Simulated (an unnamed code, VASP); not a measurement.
**Two plane-wave programs on Al3H**

INCAR

```
PREC     = Accurate       # precision mode
ENCUT    = 520            # plane-wave cutoff, eV
EDIFF    = 1E-6           # SCF threshold, eV
ISMEAR   = 0              # smearing method
SIGMA    = 0.1            # smearing width, eV
LREAL    = F              # projectors in reciprocal space
LASPH    = T              # aspherical terms in the spheres
NELM     = 80             # most SCF steps
ALGO     = Normal         # electronic algorithm
ISIF     = 2              # what is computed and relaxed
LWAVE    = F              # write WAVECAR
LCHARG   = F              # write CHGCAR
GGA      = PE             # functional
NBANDS   = 13             # bands
```

File KPOINTS:

```
Automatic mesh
0
Gamma
  4 4 4
```

POSCAR

```
Al3H
1.0
    3.8763050600      0.0000000000      0.0000000000
    0.0000000000      3.8763050600      0.0000000000
    0.0000000000      0.0000000000      3.8763050600
Al H
3 1
Direct
    0.0000000000      0.5000000000      0.5000000000
    0.5000000000      0.0000000000      0.5000000000
    0.5000000000      0.5000000000      0.0000000000
    0.0000000000      0.0000000000      0.0000000000
```

Input for the unnamed code:

```yaml
crystal:
  lattice:
    - [3.87630506, 0.0, 0.0]
    - [0.0, 3.87630506, 0.0]
    - [0.0, 0.0, 3.87630506]
  atoms:
    - { symbol: Al, position: [0.0, 0.5, 0.5] }
    - { symbol: Al, position: [0.5, 0.0, 0.5] }
    - { symbol: Al, position: [0.5, 0.5, 0.0] }
    - { symbol: H, position: [0.0, 0.0, 0.0] }
basis:
  ecutwfc: 420
kpoints:
  mp_grid: { grid: [4, 4, 4] }
hamiltonian:
  xc: pbe
scf:
  occupations: { method: gaussian, width: 0.1 }
  lower_state_search: "off"
output:
  forces: true
  stress: true
  eigenvalues: true
```

Change from the starting cell: species swapped into the ZrAl3 type (Pm-3m, No. 221).

Alike in both runs: task single point; functional PBE; k mesh 4 × 4 × 4; occupations gaussian, width 0.1 eV; no spin polarisation.

|  | VASP | unnamed code |
| --- | --- | --- |
| version | VASP 6.6.1 | unnamed code |
| potentials or method | VASP PAW PBE potentials, release 64 (Al, H) | scalar-relativistic, plane waves, PAW |
| plane-wave cutoff (eV) | 520 | 420 |
| valence electrons in the cell | 10 | 10 |

```tsv
	VASP	unnamed code	unnamed code less VASP
gap on the k mesh at the Fermi level (eV)	none	none	-
pressure (GPa)	1.5	1.5	+0.04
```

A gap of «none» marks a metal or a gap that the smearing closes.

The k mesh is coarse, so the values compare programs but aren't converged.

Run times:

- unnamed code: 0.51 s of wall time on 1 thread of an Arm Neoverse V2, started by `dft run input.yaml --threads 1 --pin off --max-ram 2560MiB --backend cpu --events-out ev --progress --plain --runs-dir out`.

Each time is that of a single run on a shared host, so it is rough. A time includes anything else that the run computed. The unnamed code was a development build.
